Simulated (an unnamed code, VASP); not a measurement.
# Two plane-wave programs on GeSb4Se

File INCAR:

```
SYSTEM = GeSb4Se
PREC = Accurate
ENCUT = 600
EDIFF = 1E-6
ISMEAR = 0
SIGMA = 0.1
LREAL = .FALSE.
LASPH = .TRUE.
NELM = 80
ALGO = Normal
ISIF = 3
LWAVE = .FALSE.
LCHARG = .FALSE.
GGA = PE
IBRION = 2
NSW = 90
EDIFFG = -0.04
```

KPOINTS

```
regular mesh
0
G
  4 4 4
  0 0 0
```

Contents of POSCAR:

```
GeSb4Se
1.0
    0.0000000000      4.2541856000      4.2541856000
    4.2541856000      0.0000000000      4.2541856000
    4.2541856000      4.2541856000      0.0000000000
Ge Sb Se
1 4 1
Direct
    0.0000000000      0.0000000000      0.0000000000
    0.8706408700      0.3764530400      0.3764530400
    0.3764530400      0.3764530400      0.3764530400
    0.3764530400      0.3764530400      0.8706408700
    0.3764530400      0.8706408700      0.3764530400
    0.7500000000      0.7500000000      0.7500000000
```

Input for the unnamed code:

```yaml
crystal:
  lattice:
    - [0.0, 4.2541856, 4.2541856]
    - [4.2541856, 0.0, 4.2541856]
    - [4.2541856, 4.2541856, 0.0]
  atoms:
    - { symbol: Ge, position: [0.0, 0.0, 0.0] }
    - { symbol: Sb, position: [0.87064087, 0.37645304, 0.37645304] }
    - { symbol: Sb, position: [0.37645304, 0.37645304, 0.37645304] }
    - { symbol: Sb, position: [0.37645304, 0.37645304, 0.87064087] }
    - { symbol: Sb, position: [0.37645304, 0.87064087, 0.37645304] }
    - { symbol: Se, position: [0.75, 0.75, 0.75] }
basis:
  ecutwfc: 420
kpoints:
  mp_grid: { grid: [4, 4, 4] }
hamiltonian:
  xc: pbe
scf:
  occupations: { method: gaussian, width: 0.1 }
  lower_state_search: "off"
output:
  forces: true
  stress: true
  eigenvalues: true
relax:
  adjacent_minimum: "off"
  f_tol: 0.04
  max_steps: 70
  cell: { stress_tol: 0.4 }
```

Change from the starting cell: species swapped into the SmCu4Ag type (F-43m, No. 216).

Alike in both runs: task relaxation of cell and atoms; functional PBE; k mesh 4 × 4 × 4; occupations gaussian, width 0.1 eV; no spin polarisation.

```csv
,VASP,unnamed code
version,VASP 6.6.1,unnamed code
potentials or method,"VASP PAW PBE potentials, release 64 (Ge_d, Sb, Se)","scalar-relativistic, plane waves, PAW"
plane-wave cutoff (eV),600,420
valence electrons in the cell,40,90
```

```csv
,VASP,unnamed code,unnamed code less VASP
"gap on the k mesh at the Fermi level, each at its own relaxed structure (eV)",none,none,-
relaxed volume (Å³/atom),27.67,27.76,+0.087
relaxed length of the cell vector where the two differ most in proportion (Å),6.169,6.176,+0.0065
```

A gap of «none» marks a metal or a gap that the smearing closes. VASP's potentials hold 40 valence electrons a cell and the unnamed code's 90, so a difference there can come from the potentials and not from the codes.

Neither program's run includes spin-orbit coupling.

Run times:

|  | unnamed code | VASP |
| --- | --- | --- |
| wall time | 31 s | not given |
| run on | 1 thread | 1 core |
| processor | Intel Xeon at 2.7 GHz | Intel Xeon 6975P-C (Granite Rapids) |
| launch command | `dft run input.yaml --threads 1 --pin off --max-ram 2560MiB --backend cpu --events-out ev --progress --plain --runs-dir out` | `mpirun -np 1 vasp_std > vasp.out` |

Each time is that of a single run on a shared host, so it is rough. The unnamed code's time covers its whole relaxation, of 4 steps. The unnamed code was a development build.
